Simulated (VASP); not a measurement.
# Mg (P6_3/mmc) in VASP: further runs

The runs below take Mg through single point, with LDA.

Everything below comes from runs of VASP 6.6.1. Logs are shortened: lines on timing, memory, paths and dates and some standing lists are left out, and cuts for length are marked.

### Step 1. The cell of the first run

Symmetry: P6_3/mmc, No. 194, hexagonal system. The conventional cell has a = 3.134 Å, b = 3.134 Å, c = 10.192 Å, α = 90.00°, β = 90.00°, γ = 120.00°. Mg (site symmetry -3m) has 12 Mg at 3.12 to 3.13 Å within 4.1 Å. Within 4.1 Å of Mg (site symmetry -6m2) lie 12 Mg at 3.12 to 3.13 Å.

### Step 2. Single point, LDA

Input file INCAR:

```
SYSTEM = Mg
  PREC = Accurate
  ENCUT = 520
  EDIFF = 1E-6
  ISMEAR = -1
  SIGMA = 0.1
  LREAL = .False.
  LASPH = .True.
  NELM = 80
  ALGO = Normal
  ISIF = 2
  LWAVE = .False.
  LCHARG = .False.
  GGA = CA
  NBANDS = 12
```

Input file KPOINTS:

```
Automatic mesh
0
Gamma
  11 11 3
  0 0 0
```

Input file POSCAR:

```
Mg
1.0
    3.1337373776      0.0000000000      0.0000000000
   -1.5668686888      2.7138961778      0.0000000000
    0.0000000000      0.0000000000     10.1916561752
Mg
4
Direct
    0.0000000000      1.0000000000      0.0000000000
    1.0000000000      1.0000000000      0.5000000000
    0.3333333333      0.6666666667      0.2500000000
    0.6666666667      0.3333333333      0.7500000000
```

Potentials or basis: VASP PAW LDA potentials, release 64 (Mg).

Run with:

```sh
$ cat potpaw_LDA.64/Mg/POTCAR > POTCAR
$ mpirun -np 1 vasp_std > vasp.out
```

OUTCAR:

```text
SYSTEM = Mg
   PREC = Accurate
   ENCUT = 520
   EDIFF = 1E-6
   ISMEAR = -1
   LREAL = .False.
   LASPH = .True.
   NELM = 80
   ISIF = 2
   GGA = CA

 ion  position               nearest neighbor table
   1  0.000  0.000  0.000-   3 3.12   4 3.12   4 3.12   3 3.12   4 3.12   3 3.12
   2  0.000  0.000  0.500-   3 3.12   4 3.12   4 3.12   3 3.12   4 3.12   3 3.12
   3  0.333  0.667  0.250-   1 3.12   2 3.12   1 3.12   2 3.12   1 3.12   2 3.12
   4  0.667  0.333  0.750-   1 3.12   2 3.12   1 3.12   2 3.12   1 3.12   2 3.12

  LATTYP: Found a hexagonal cell.
 ALAT       =     3.1337373776
 C/A-ratio  =     3.2522368492

  Lattice vectors:

 A1 = (   3.1337373776,   0.0000000000,   0.0000000000)
 A2 = (  -1.5668686888,   2.7138961778,   0.0000000000)
 A3 = (   0.0000000000,   0.0000000000,  10.1916561752)

Analysis of symmetry for initial positions (statically):
=====================================================================
 Subroutine PRICEL returns:
 Original cell was already a primitive cell.

 Routine SETGRP: Setting up the symmetry group for a
 hexagonal supercell.

 Subroutine GETGRP returns: Found 24 space group operations
 (whereof 12 operations were pure point group operations)
 out of a pool of 24 trial point group operations.

The static configuration has the point symmetry D_3d.
 The point group associated with its full space group is D_6h.

Analysis of symmetry for dynamics (positions and initial velocities):
=====================================================================
 Subroutine PRICEL returns:
 Original cell was already a primitive cell.

 Routine SETGRP: Setting up the symmetry group for a
 hexagonal supercell.

 Subroutine GETGRP returns: Found 24 space group operations
 (whereof 12 operations were pure point group operations)
 out of a pool of 24 trial point group operations.

The dynamic configuration has the point symmetry D_3d.
 The point group associated with its full space group is D_6h.

 Subroutine INISYM returns: Found 24 space group operations
 (whereof 12 operations are pure point group operations),
 and found     1 'primitive' translations

----------------------------------------------------------------------------------------

                                     Primitive cell

  volume of cell :      86.6763

  direct lattice vectors                    reciprocal lattice vectors
     3.133737378  0.000000000  0.000000000     0.319107787  0.184236967  0.000000000
    -1.566868689  2.713896178  0.000000000     0.000000000  0.368473934  0.000000000
     0.000000000  0.000000000 10.191656175     0.000000000  0.000000000  0.098119480

  length of vectors
     3.133737378  3.133737378 10.191656175     0.368473934  0.368473934  0.098119480

  position of ions in fractional coordinates (direct lattice)
     0.000000000  0.000000000  0.000000000
     0.000000000  0.000000000  0.500000000
     0.333333333  0.666666667  0.250000000
     0.666666667  0.333333333  0.750000000

  ion indices of the primitive-cell ions
   primitive index   ion index
                 1           1
                 2           2
                 3           3
                 4           4

----------------------------------------------------------------------------------------

 KPOINTS: Automatic mesh

Automatic generation of k-mesh.
 Grid dimensions read from file:
 generate k-points for:   11   11    3

 Generating k-lattice:

  Cartesian coordinates                     Fractional coordinates (reciprocal lattice)
     0.029009799  0.016748815  0.000000000     0.090909091 -0.000000000  0.000000000
     0.000000000  0.033497630  0.000000000     0.000000000  0.090909091  0.000000000
     0.000000000  0.000000000  0.032706493     0.000000000  0.000000000  0.333333333

  Length of vectors
     0.033497630  0.033497630  0.032706493

  Shift w.r.t. Gamma in fractional coordinates (k-lattice)
     0.000000000  0.000000000  0.000000000

 Subroutine IBZKPT returns following result:
 ===========================================

 Found     32 irreducible k-points:

 Following reciprocal coordinates:
            Coordinates               Weight
  0.000000  0.000000  0.000000      1.000000
  0.090909 -0.000000  0.000000      6.000000
  0.181818  0.000000  0.000000      6.000000
  0.272727  0.000000  0.000000      6.000000
  0.363636  0.000000  0.000000      6.000000
  0.454545  0.000000  0.000000      6.000000
[... 16 lines left out ...]
  0.090909  0.090909  0.333333     12.000000
  0.181818  0.090909  0.333333     24.000000
 [... further k-points ...]
   k-points           NKPTS =     32   k-points in BZ     NKDIM =     32   number of bands    NBANDS=     12
   number of dos      NEDOS =    301   number of ions     NIONS =      4
   total plane-waves  NPLWV =  46080
   dimension x,y,z NGX =    24 NGY =   24 NGZ =   80
   dimension x,y,z NGXF=    48 NGYF=   48 NGZF=  160
   ions per type =               4
   NGX,Y,Z   is equivalent  to a cutoff of  12.73, 12.73, 13.05 a.u.
   NGXF,Y,Z  is equivalent  to a cutoff of  25.46, 25.46, 26.10 a.u.
 SYSTEM =  Mg
   PREC   = accura    normal or accurate (medium, high low for compatibility)
   ISTART =      0    job   : 0-new  1-cont  2-samecut
   ICHARG =      2    charge: 1-file 2-atom 10-const
   ISPIN  =      1    spin polarized calculation?
   LNONCOLLINEAR =      F non collinear calculations
   LSORBIT =      F    spin-orbit coupling
   LASPH  =      T    aspherical Exc in radial PAW
   ENCUT  =  520.0 eV  38.22 Ry    6.18 a.u.   5.83  5.83 18.95*2*pi/ulx,y,z
   NELM   =     80;   NELMIN=  2; NELMDL= -5     # of ELM steps
   EDIFF  = 0.1E-05   stopping-criterion for ELM
   LREAL  =      F    real-space projection
   EDIFFG = 0.1E-04   stopping-criterion for IOM
   NSW    =      0    number of steps for IOM
   IBRION =     -1    ionic relax: 0-MD 1-quasi-New 2-CG
   NFREE  =      0    steps in history (QN), initial steepest desc. (CG)
   ISIF   =      2    stress and relaxation
   ISYM   =      2    0-nonsym 1-usesym 2-fastsym
   POTIM  = 0.5000    time-step for ionic-motion
   TEBEG  =    0.0;   TEEND  =   0.0 temperature during run
   PSTRESS=    0.0 pullay stress
   NELECT =       8.0000    total number of electrons
   NUPDOWN=      -1.0000    fix difference up-down
   EMIN   =  10.00;   EMAX   =-10.00  energy-range for DOS
   EFERMI =   0.00;   METHOD = LEGACY
   ISMEAR =    -1;   SIGMA  =   0.10  broadening in eV -4-tet -1-fermi 0-gaus
   EFERMI_NEDOS =   21; number of points for ismear=-14 and -15
   IALGO  =     38    algorithm
   IMIX   =      4    mixing-type and parameters
     AMIX     =   0.40;   BMIX     =  1.00
     AMIX_MAG =   1.60;   BMIX_MAG =  1.00
  volume/ion in A,a.u.               =      21.67       146.23
  Fermi-wavevector in a.u.,A,eV,Ry     =   0.739840  1.398095  7.447334  0.547364
  Thomas-Fermi vector in A             =   1.834099
   LORBIT       =      0    0 simple, 1 ext, 2 COOP (PROOUT), +10 PAW based schemes
   GGA     = CA    functional components
   LHFCALC =     F    Hartree Fock is set to
   AEXX    =    0.0000 exact exchange contribution
   IVDW    =     0    specifies the selected vdW correction
   LEPSILON=     F    determine dielectric tensor
   LRPA    =     F    only Hartree local field effects (RPA)
 non-spin polarized calculation
  energy-cutoff  :      520.00
  volume of cell :       86.68
 maximum number of plane-waves:      2350
 NGX is ok and might be reduce to    24

 number of electron       8.0000000 magnetization

 Free energy of the ion-electron system (eV)
  ---------------------------------------------------
  ext. energy  EPLUGINS =         0.00000000
  ---------------------------------------------------
  free energy    TOTEN  =        -7.26575611 eV

  energy without entropy =       -7.22587166  energy(sigma->0) =       -7.24581388

 E-fermi :   2.7640     XC(G=0):  -8.8678

 val. band max:        2.6915414678   @ k =   0.3636   0.2727   0.0000
 cond. band min:       2.8569108747   @ k =   0.1818   0.1818   0.0000
 fundamental gap:      0.1653694068
 Fermi energy:         2.7640004956

 k-point     1 :       0.0000    0.0000    0.0000
  band No.  band energies     occupation
      1      -4.3957      2.00000
      2      -2.9567      2.00000
      3      -2.9545      2.00000
      4       1.0192      2.00000
      5       1.4875      1.99999
      6       7.9265      0.00000
      7       7.9364      0.00000
      8      14.0513      0.00000
      9      14.0513      0.00000
     10      14.1362      0.00000
     11      14.1362      0.00000
     12      14.8254      0.00000

 k-point     2 :       0.0909   -0.0000    0.0000
  band No.  band energies     occupation
      1      -4.2266      2.00000
      2      -2.7903      2.00000
      3      -2.7882      2.00000
      4       1.1722      2.00000
      5       1.6515      1.99997
      6       8.0493      0.00000
      7       8.0685      0.00000
      8      11.5510      0.00000
      9      12.6045      0.00000
     10      12.6879      0.00000
     11      12.7163      0.00000
     12      13.7247      0.00000

 k-point     3 :       0.1818    0.0000    0.0000
  band No.  band energies     occupation
      1      -3.7215      2.00000
      2      -2.2933      2.00000
      3      -2.2910      2.00000
      4       1.6314      1.99998
      5       2.1355      1.99628
      6       8.1259      0.00000
      7       8.3831      0.00000
      8       9.0617      0.00000
      9       9.8995      0.00000
     10      10.0560      0.00000
     11      11.6032      0.00000
     12      12.2896      0.00000
[... 286 lines left out ...]
 k-point    23 :       0.0909    0.0909    0.3333
  band No.  band energies     occupation
      1      -3.7293      2.00000
      2      -3.2502      2.00000
      3      -1.3597      2.00000
      4       0.0288      2.00000
      5       3.6949      0.00018
      6       5.8863      0.00000
      7      10.0242      0.00000
      8      10.2775      0.00000
      9      10.6951      0.00000
     10      10.8250      0.00000
     11      11.1702      0.00000
     12      12.4272      0.00000

 k-point    24 :       0.1818    0.0909    0.3333
  band No.  band energies     occupation
      1      -3.0601      2.00000
      2      -2.5846      2.00000
      3      -0.7088      2.00000
      4       0.6670      2.00000
      5       4.2809      0.00000
      6       6.3531      0.00000
      7       7.6280      0.00000
      8       8.0347      0.00000
      9       9.1958      0.00000
     10       9.3467      0.00000
     11      10.1506      0.00000
     12      10.9990      0.00000

 [... further k-points ...]

------------------------ aborting loop because EDIFF is reached ----------------------------------------

  FORCE on cell =-STRESS in cart. coord.  units (eV):
  Direction    XX          YY          ZZ          XY          YZ          ZX
  --------------------------------------------------------------------------------------
  -------------------------------------------------------------------------------------
  Total       -0.1781172     -0.1781172     -0.1786315      0.0000000      0.0000000      0.0000000
  in kB       -3.2924238     -3.2924238     -3.3019308      0.0000000      0.0000000      0.0000000
  external PRESSURE =      -3.2955928 kB  Pullay stress =       0.0000000 kB

 VOLUME and BASIS-vectors are now :
 -----------------------------------------------------------------------------
  energy-cutoff  :      520.00
  volume of cell :       86.68
      direct lattice vectors                 reciprocal lattice vectors
     3.133737378  0.000000000  0.000000000     0.319107787  0.184236967  0.000000000
    -1.566868689  2.713896178  0.000000000     0.000000000  0.368473934  0.000000000
     0.000000000  0.000000000 10.191656175     0.000000000  0.000000000  0.098119480

 POSITION                                       TOTAL-FORCE (eV/Angst)
 -----------------------------------------------------------------------------------
      0.00000      0.00000      0.00000        -0.000000      0.000000      0.000000
      0.00000      0.00000      5.09583        -0.000000      0.000000      0.000000
     -0.00000      1.80926      2.54791        -0.000000      0.000000     -0.000000
      1.56687      0.90463      7.64374         0.000000     -0.000000     -0.000000
 -----------------------------------------------------------------------------------
    total drift:                                0.000000     -0.000000      0.000000

  FREE ENERGIE OF THE ION-ELECTRON SYSTEM (eV)
  ---------------------------------------------------
  free  energy   TOTEN  =        -7.2657561056 eV

  energy  without entropy=       -7.2258716576  energy(sigma->0) =       -7.24581388
```

Wall time 17 s (1 thread of Intel Xeon 8481C, shared host); peak memory 0.18 GiB.

What came out:

```
Free energy            : -7.2658 eV
Pressure               : -0.3 GPa
Band gap on the k mesh : zero (bands 4 and 5 overlap by 2.23 eV)
```

Levels at points of the mesh, in eV from the Fermi level:
```tsv
k point	band 2	band 3	band 4	band 5	band 6	band 7
(0.00, 0.00, 0.00)	-5.72	-5.72	-1.74	-1.28	5.16	5.17
```

### Step 3. Single point, LDA (22.54 Å³/atom)

This run uses another cell than the first one, of 22.54 Å³/atom.

Input file INCAR:

```
PREC     = Accurate       # precision mode
ENCUT    = 520            # plane-wave cutoff, eV
EDIFF    = 1E-6           # SCF threshold, eV
ISMEAR   = -1             # smearing method
SIGMA    = 0.1            # smearing width, eV
LREAL    = False          # projectors in reciprocal space
LASPH    = True           # aspherical terms in the spheres
NELM     = 100            # most SCF steps
ALGO     = Normal         # electronic algorithm
ISIF     = 2              # what is computed and relaxed
LWAVE    = False          # write WAVECAR
LCHARG   = True           # write CHGCAR
LELF     = True           # ELF
LVHAR    = True         
NBANDS   = 12             # bands
```

Input file KPOINTS:

```
Automatic mesh
0
Gamma
  13 13 4
```

Input file POSCAR:

```
Mg
1.0
    3.1749754932      0.0000000000      0.0000000000
   -1.5874877466      2.7496094335      0.0000000000
    0.0000000000      0.0000000000     10.3257722945
Mg
4
Direct
    0.0000000000      1.0000000000      0.0000000000
    1.0000000000      1.0000000000      0.5000000000
    0.3333333333      0.6666666667      0.2500000000
    0.6666666667      0.3333333333      0.7500000000
```

Potentials or basis: VASP PAW LDA potentials, release 64 (Mg).

Run with:

```sh
$ cat potpaw_LDA.64/Mg/POTCAR > POTCAR
$ mpirun -np 1 vasp_std > vasp.out
```

OUTCAR:

```text
PREC = Accurate
   ENCUT = 520
   EDIFF = 1E-6
   ISMEAR = -1
   LREAL = False
   LASPH = True
   NELM = 100
   ISIF = 2

 ion  position               nearest neighbor table
   1  0.000  0.000  0.000-   3 3.17   4 3.17   3 3.17   4 3.17   4 3.17   3 3.17
   2  0.000  0.000  0.500-   3 3.17   4 3.17   3 3.17   4 3.17   4 3.17   3 3.17
   3  0.333  0.667  0.250-   1 3.17   2 3.17   1 3.17   2 3.17   1 3.17   2 3.17
   4  0.667  0.333  0.750-   1 3.17   2 3.17   1 3.17   2 3.17   1 3.17   2 3.17

  LATTYP: Found a hexagonal cell.
 ALAT       =     3.1749754932
 C/A-ratio  =     3.2522368493
[... 560 lines left out ...]
  --------------------------------------------------------------------------------------
  -------------------------------------------------------------------------------------
  Total       -0.9307149     -0.9307149     -0.9300629      0.0000000      0.0000000      0.0000000
  in kB      -16.5422018    -16.5422018    -16.5306140      0.0000000      0.0000000      0.0000000
  external PRESSURE =     -16.5383392 kB  Pullay stress =       0.0000000 kB

 VOLUME and BASIS-vectors are now :
 -----------------------------------------------------------------------------
  energy-cutoff  :      520.00
  volume of cell :       90.14
      direct lattice vectors                 reciprocal lattice vectors
     3.174975493  0.000000000  0.000000000     0.314963061  0.181844008  0.000000000
    -1.587487747  2.749609433  0.000000000     0.000000000  0.363688016  0.000000000
     0.000000000  0.000000000 10.325772295     0.000000000  0.000000000  0.096845056

 POSITION                                       TOTAL-FORCE (eV/Angst)
 -----------------------------------------------------------------------------------
      0.00000      0.00000      0.00000         0.000000     -0.000000      0.000000
      0.00000      0.00000      5.16289         0.000000     -0.000000      0.000000
     -0.00000      1.83307      2.58144        -0.000000     -0.000000     -0.000000
      1.58749      0.91654      7.74433         0.000000      0.000000      0.000000
 -----------------------------------------------------------------------------------
    total drift:                               -0.000000     -0.000000      0.000000

  FREE ENERGIE OF THE ION-ELECTRON SYSTEM (eV)
  ---------------------------------------------------
  free  energy   TOTEN  =        -7.2117770659 eV

  energy  without entropy=       -7.1443049273  energy(sigma->0) =       -7.17804100
```

OSZICAR:

```text
N       E                     dE             d eps       ncg     rms          rms(c)
DAV:   1     0.172317828873E+01    0.17232E+01   -0.25800E+03  1512   0.476E+02
DAV:   2    -0.699561904754E+01   -0.87188E+01   -0.83846E+01  1912   0.543E+01
DAV:   3    -0.725206903089E+01   -0.25645E+00   -0.25423E+00  2032   0.689E+00
DAV:   4    -0.725333768321E+01   -0.12687E-02   -0.12682E-02  1848   0.546E-01
DAV:   5    -0.725334731685E+01   -0.96336E-05   -0.96338E-05  1968   0.494E-02    0.130E+00
DAV:   6    -0.723012152088E+01    0.23226E-01   -0.16083E-03  1788   0.222E-01    0.828E-01
DAV:   7    -0.721180886767E+01    0.18313E-01   -0.54407E-03  1712   0.402E-01    0.406E-02
DAV:   8    -0.721177899926E+01    0.29868E-04   -0.50265E-05  2068   0.375E-02    0.675E-03
DAV:   9    -0.721177708383E+01    0.19154E-05   -0.10149E-06  1580   0.519E-03    0.739E-04
DAV:  10    -0.721177706592E+01    0.17911E-07   -0.92020E-08  1100   0.132E-03
   1 F= -.72117771E+01 E0= -.71780410E+01  d E =-.674721E-01
```

stdout:

```text
POSCAR found type information on POSCAR Mg
 POSCAR found :  1 types and       4 ions
 scaLAPACK will be used
 LDA part: xc-table for (Slater(with rela. corr.)+CA(PZ))
 , standard interpolation
 POSCAR, INCAR and KPOINTS ok, starting setup
 FFT: planning ... GRIDC
 FFT: planning ... GRID_SOFT
 FFT: planning ... GRID
 WAVECAR not read
 entering main loop
```

Run time: 39 s. Hardware: 1 thread of Intel Xeon 8481C, shared host; peak memory 0.2 GiB.

What came out:

| Property | Result |
| --- | --- |
| Free energy | -7.2118 eV |
| Pressure | -1.7 GPa |
| Band gap on the k mesh | zero (bands 4 and 5 overlap by 2.49 eV) |

Levels at points of the mesh, in eV from the Fermi level:
| k point | band 2 | band 3 | band 4 | band 5 | band 6 | band 7 |
| --- | --- | --- | --- | --- | --- | --- |
| (0.00, 0.00, 0.00) | -5.64 | -5.64 | -1.73 | -1.33 | 4.99 | 5.00 |
| (0.00, 0.00, 0.50) | -6.69 | -3.91 | -3.91 | 1.46 | 1.46 | 8.99 |

The gap in the log of VASP goes by the Fermi energy; the results here count the filled bands.